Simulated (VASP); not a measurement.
# PbO in VASP: notebook

PbO is run at these levels: PBE, r2SCAN; tasks: single point.

All numbers are computed with VASP 6.6.1; they aren't measurements. Logs are shortened: lines on timing, memory, paths and dates and some standing lists are left out, and cuts for length are marked.

## Step 1: The cell of the first run

It takes space group R-3m (No. 166, trigonal). The conventional cell has a = 4.496 Å, b = 4.496 Å, c = 5.441 Å, α = 90.00°, β = 90.00°, γ = 120.00°. Within 3.6 Å of Pb (site symmetry -3m) lie 8 O at 2.72 to 2.75 Å and 6 Pb at 3.17 Å. O (site symmetry -3m) has 8 Pb at 2.72 to 2.75 Å and 6 O at 3.17 Å within 3.6 Å.

## Step 2: Single point, PBE (strain along [111] -1.2%)

INCAR

```
PREC = Accurate
ENCUT = 600
EDIFF = 1E-6
ISMEAR = -1
SIGMA = 0.02
LREAL = F
LASPH = T
NELM = 120
ALGO = Normal
ISIF = 2
LWAVE = F
LCHARG = F
GGA = PE
NBANDS = 17
GGA_COMPAT = F
```

KPOINTS

```
Automatic mesh
0
Gamma
  8 8 8
```

POSCAR

```
PbO
1.0
    3.1666541618     -0.0127174866     -0.0127174866
   -0.0127174866      3.1666541618     -0.0127174866
   -0.0127174866     -0.0127174866      3.1666541618
Pb O
1 1
Direct
    0.0000000000      0.0000000000      0.0000000000
    0.5000000000      0.5000000000      0.5000000000
```

Potentials or basis: VASP PAW PBE potentials, release 64 (Pb_d, O).

Run with:

```
> cat potpaw_PBE.64/Pb_d/POTCAR potpaw_PBE.64/O/POTCAR > POTCAR
> mpirun -np 1 vasp_std > vasp.out
```

OUTCAR:

```text
PREC = Accurate
   ENCUT = 600
   EDIFF = 1E-6
   ISMEAR = -1
   LREAL = F
   LASPH = T
   NELM = 120
   ISIF = 2
   GGA = PE

 ion  position               nearest neighbor table
   1  0.000  0.000  0.000-   2 2.72   2 2.72   2 2.75   2 2.75   2 2.75   2 2.75   2 2.75   2 2.75

   2  0.500  0.500  0.500-   1 2.72   1 2.72   1 2.75   1 2.75   1 2.75   1 2.75   1 2.75   1 2.75

  LATTYP: Found a trigonal (rhomboedric) cell.
 ALAT       =     3.1667052356
 COS(alpha) =    -0.0080157412

  Lattice vectors:

 A1 = (   3.1666541618,  -0.0127174866,  -0.0127174866)
 A2 = (  -0.0127174866,   3.1666541618,  -0.0127174866)
 A3 = (  -0.0127174866,  -0.0127174866,   3.1666541618)

Analysis of symmetry for initial positions (statically):
=====================================================================
 Subroutine PRICEL returns:
 Original cell was already a primitive cell.

 Routine SETGRP: Setting up the symmetry group for a
 trigonal (rhombohedral) supercell.

 Subroutine GETGRP returns: Found 12 space group operations
 (whereof 12 operations were pure point group operations)
 out of a pool of 12 trial point group operations.

The static configuration has the point symmetry D_3d.

Analysis of symmetry for dynamics (positions and initial velocities):
=====================================================================
 Subroutine PRICEL returns:
 Original cell was already a primitive cell.

 Routine SETGRP: Setting up the symmetry group for a
 trigonal (rhombohedral) supercell.

 Subroutine GETGRP returns: Found 12 space group operations
 (whereof 12 operations were pure point group operations)
 out of a pool of 12 trial point group operations.

The dynamic configuration has the point symmetry D_3d.

 Subroutine INISYM returns: Found 12 space group operations
 (whereof 12 operations are pure point group operations),
 and found     1 'primitive' translations

----------------------------------------------------------------------------------------

                                     Primitive cell

  volume of cell :      31.7527

  direct lattice vectors                    reciprocal lattice vectors
     3.166654162 -0.012717487 -0.012717487     0.315800949  0.001273391  0.001273391
    -0.012717487  3.166654162 -0.012717487     0.001273391  0.315800949  0.001273391
[... 75 lines left out ...]
 SYSTEM =  unknown system
   PREC   = accura    normal or accurate (medium, high low for compatibility)
   ISTART =      0    job   : 0-new  1-cont  2-samecut
   ICHARG =      2    charge: 1-file 2-atom 10-const
   ISPIN  =      1    spin polarized calculation?
   LNONCOLLINEAR =      F non collinear calculations
   LSORBIT =      F    spin-orbit coupling
   LASPH  =      T    aspherical Exc in radial PAW
   ENCUT  =  600.0 eV  44.10 Ry    6.64 a.u.   6.32  6.32  6.32*2*pi/ulx,y,z
   NELM   =    120;   NELMIN=  2; NELMDL= -5     # of ELM steps
   EDIFF  = 0.1E-05   stopping-criterion for ELM
   LREAL  =      F    real-space projection
   EDIFFG = 0.1E-04   stopping-criterion for IOM
   NSW    =      0    number of steps for IOM
   IBRION =     -1    ionic relax: 0-MD 1-quasi-New 2-CG
   NFREE  =      0    steps in history (QN), initial steepest desc. (CG)
   ISIF   =      2    stress and relaxation
   ISYM   =      2    0-nonsym 1-usesym 2-fastsym
   POTIM  = 0.5000    time-step for ionic-motion
   TEBEG  =    0.0;   TEEND  =   0.0 temperature during run
   PSTRESS=    0.0 pullay stress
   NELECT =      20.0000    total number of electrons
   NUPDOWN=      -1.0000    fix difference up-down
   EMIN   =  10.00;   EMAX   =-10.00  energy-range for DOS
   EFERMI =   0.00;   METHOD = LEGACY
   ISMEAR =    -1;   SIGMA  =   0.02  broadening in eV -4-tet -1-fermi 0-gaus
   EFERMI_NEDOS =   21; number of points for ismear=-14 and -15
   IALGO  =     38    algorithm
   IMIX   =      4    mixing-type and parameters
     AMIX     =   0.40;   BMIX     =  1.00
     AMIX_MAG =   1.60;   BMIX_MAG =  1.00
  volume/ion in A,a.u.               =      15.88       107.14
  Fermi-wavevector in a.u.,A,eV,Ry     =   1.403324  2.651897 26.794193  1.969318
  Thomas-Fermi vector in A             =   2.525997
   LORBIT       =      0    0 simple, 1 ext, 2 COOP (PROOUT), +10 PAW based schemes
   GGA     = PE    functional components
   LHFCALC =     F    Hartree Fock is set to
   AEXX    =    0.0000 exact exchange contribution
   IVDW    =     0    specifies the selected vdW correction
   LEPSILON=     F    determine dielectric tensor
   LRPA    =     F    only Hartree local field effects (RPA)
 non-spin polarized calculation
  energy-cutoff  :      600.00
  volume of cell :       31.75
 maximum number of plane-waves:      1072
 NGX is ok and might be reduce to    28

 number of electron      19.9999998 magnetization

 Free energy of the ion-electron system (eV)
  ---------------------------------------------------
  ext. energy  EPLUGINS =         0.00000000
  ---------------------------------------------------
  free energy    TOTEN  =        -9.73367227 eV

  energy without entropy =       -9.73367188  energy(sigma->0) =       -9.73367208

 E-fermi :   7.5811     XC(G=0): -11.3864

 val. band max:        7.3632688056   @ k =   0.5000   0.1250  -0.0000
 cond. band min:       7.7712738057   @ k =   0.5000  -0.0000  -0.0000
 fundamental gap:      0.4080050001
 Fermi energy:         7.5811375816

 k-point     1 :       0.0000    0.0000    0.0000
  band No.  band energies     occupation
      1      -9.9547      2.00000
      2      -9.4834      2.00000
      3      -9.4834      2.00000
      4      -8.7602      2.00000
      5      -8.7602      2.00000
      6      -8.7534      2.00000
[... 457 lines left out ...]
      4      -8.9635      2.00000
      5      -8.8024      2.00000
      6      -8.5354      2.00000
[... 9 lines left out ...]
     16      23.0679      0.00000
     17      24.4764      0.00000

 [... further k-points ...]
[... 5 lines left out ...]
  --------------------------------------------------------------------------------------
  -------------------------------------------------------------------------------------
  Total        0.9090344      0.9090344      0.9090344      0.0094519      0.0094519      0.0094519
  in kB       45.8680251     45.8680251     45.8680251      0.4769221      0.4769221      0.4769221
  external PRESSURE =      45.8680251 kB  Pullay stress =       0.0000000 kB

 VOLUME and BASIS-vectors are now :
 -----------------------------------------------------------------------------
  energy-cutoff  :      600.00
  volume of cell :       31.75
      direct lattice vectors                 reciprocal lattice vectors
     3.166654162 -0.012717487 -0.012717487     0.315800949  0.001273391  0.001273391
    -0.012717487  3.166654162 -0.012717487     0.001273391  0.315800949  0.001273391
    -0.012717487 -0.012717487  3.166654162     0.001273391  0.001273391  0.315800949

 POSITION                                       TOTAL-FORCE (eV/Angst)
 -----------------------------------------------------------------------------------
      0.00000      0.00000      0.00000        -0.000000     -0.000000      0.000000
      1.57061      1.57061      1.57061         0.000000      0.000000      0.000000
 -----------------------------------------------------------------------------------
    total drift:                               -0.000000      0.000000      0.000000

  FREE ENERGIE OF THE ION-ELECTRON SYSTEM (eV)
  ---------------------------------------------------
  free  energy   TOTEN  =        -9.7336722709 eV

  energy  without entropy=       -9.7336718806  energy(sigma->0) =       -9.73367208
```

It used 46 s of CPU time on 1 thread of Intel Xeon 8481C, with other jobs on the host.

Results:

| Property | Result |
| --- | --- |
| Free energy | -9.7337 eV |
| Pressure | 4.6 GPa |
| Band gap on the k mesh | 0.41 eV (least direct gap 0.79 eV) |

Levels at points of the mesh, in eV from the valence-band top:
```csv
k point,band 8,band 9,band 10,band 11,band 12,band 13
"(0.00, 0.00, 0.00)",-1.85,-1.78,-1.78,8.77,8.77,8.90
"(0.50, 0.00, 0.00)",-0.98,-0.96,-0.38,0.41,7.97,8.00
"(0.50, 0.50, 0.00)",-4.65,-4.62,-0.98,4.03,4.11,9.96
"(0.50, 0.50, 0.50)",-2.25,-2.25,-2.22,0.72,0.72,0.87
```

Caveat: the cell differs from its parent crystal (strain along [111] -1.2%); the cell stands under pressure; the structure was generated, so it needn't be the stable form of PbO; spin-orbit coupling is left out, which moves the levels of the heavy elements.

(Continued in part 2 of 3.)
